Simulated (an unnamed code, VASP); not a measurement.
**Al3Cu2: VASP beside the unnamed code**

File INCAR:

```
SYSTEM = Al3Cu2
PREC     = Accurate       ! precision mode
ENCUT    = 600            ! plane-wave cutoff, eV
EDIFF    = 1E-7           ! SCF threshold, eV
ISMEAR   = 0              ! smearing method
SIGMA    = 0.1            ! smearing width, eV
LREAL    = .False.        ! projectors in reciprocal space
LASPH    = .True.         ! aspherical terms in the spheres
NELM     = 120            ! most SCF steps
ALGO     = Normal         ! electronic algorithm
ISIF     = 3              ! what is computed and relaxed
LWAVE    = .False.        ! write WAVECAR
LCHARG   = .False.        ! write CHGCAR
GGA      = PE             ! functional
IBRION   = 2              ! ionic algorithm
NSW      = 90             ! ionic steps
EDIFFG   = -0.04          ! ionic threshold
GGA_COMPAT= .False.      
NELMIN   = 4
```

File KPOINTS:

```
Automatic mesh
0
Gamma
  4 4 4
  0 0 0
```

POSCAR

```
Al3Cu2
1.0
    4.1731113500      0.0000000000      0.0000000000
    0.0000000000      4.1731113500      0.0000000000
    0.0000000000      0.0000000000      4.1731113500
Al Cu
3 2
Direct
    0.5000000000      0.0000000000      0.0000000000
    0.0000000000      0.5000000000      0.0000000000
    0.0000000000      0.0000000000      0.5000000000
    0.5000000000      0.5000000000      0.5000000000
    0.0000000000      0.0000000000      0.0000000000
```

Input for the unnamed code:

```yaml
crystal:
  lattice:
    - [4.17311135, 0.0, 0.0]
    - [0.0, 4.17311135, 0.0]
    - [0.0, 0.0, 4.17311135]
  atoms:
    - { symbol: Al, position: [0.5, 0.0, 0.0] }
    - { symbol: Al, position: [0.0, 0.5, 0.0] }
    - { symbol: Al, position: [0.0, 0.0, 0.5] }
    - { symbol: Cu, position: [0.5, 0.5, 0.5] }
    - { symbol: Cu, position: [0.0, 0.0, 0.0] }
basis:
  ecutwfc: 420
kpoints:
  mp_grid: { grid: [4, 4, 4] }
hamiltonian:
  xc: pbe
scf:
  occupations: { method: gaussian, width: 0.1 }
  lower_state_search: "off"
output:
  forces: true
  stress: true
  eigenvalues: true
relax:
  adjacent_minimum: "off"
  f_tol: 0.04
  max_steps: 70
  cell: { stress_tol: 0.4 }
```

Alike in both runs: task relaxation of cell and atoms; functional PBE; k mesh 4 × 4 × 4; occupations gaussian, width 0.1 eV; no spin polarisation.

|  | VASP | unnamed code |
| --- | --- | --- |
| version | VASP 6.6.1 | unnamed code |
| potentials or method | VASP PAW PBE potentials, release 64 (Al, Cu) | scalar-relativistic, plane waves, PAW |
| plane-wave cutoff (eV) | 600 | 420 |
| valence electrons in the cell | 31 | 47 |

|  | VASP | unnamed code | unnamed code less VASP |
| --- | --- | --- | --- |
| gap on the k mesh at the Fermi level, each at its own relaxed structure (eV) | none | none | - |
| relaxed volume (Å³/atom) | 18.44 | 18.42 | -0.020 |
| relaxed length of the cell vector where the two differ most in proportion (Å) | 4.518 | 4.516 | -0.0016 |

A gap of «none» marks a metal or a gap that the smearing closes. VASP's potentials hold 31 valence electrons a cell and the unnamed code's 47, so a difference there can come from the potentials and not from the codes.

The k mesh is coarse, so the values compare programs but aren't converged. Noted on VASP's run: the volume moved by over 15 %.

Time and hardware:

|  | VASP | unnamed code |
| --- | --- | --- |
| wall time | not given | 18 s |
| run on | 1 core | 1 thread |
| processor | Intel Xeon (Emerald Rapids) | Arm Neoverse N1 |
| launch command | `mpirun -np 1 vasp_std > vasp.out` | `dft run input.yaml --threads 1 --pin off --max-ram 2048MiB --backend cpu --events-out ev --progress --plain --runs-dir out` |

Each time is that of a single run on a host shared with other jobs, which can slow it. The unnamed code's time covers its whole relaxation, of 5 steps. The unnamed code was a development build.
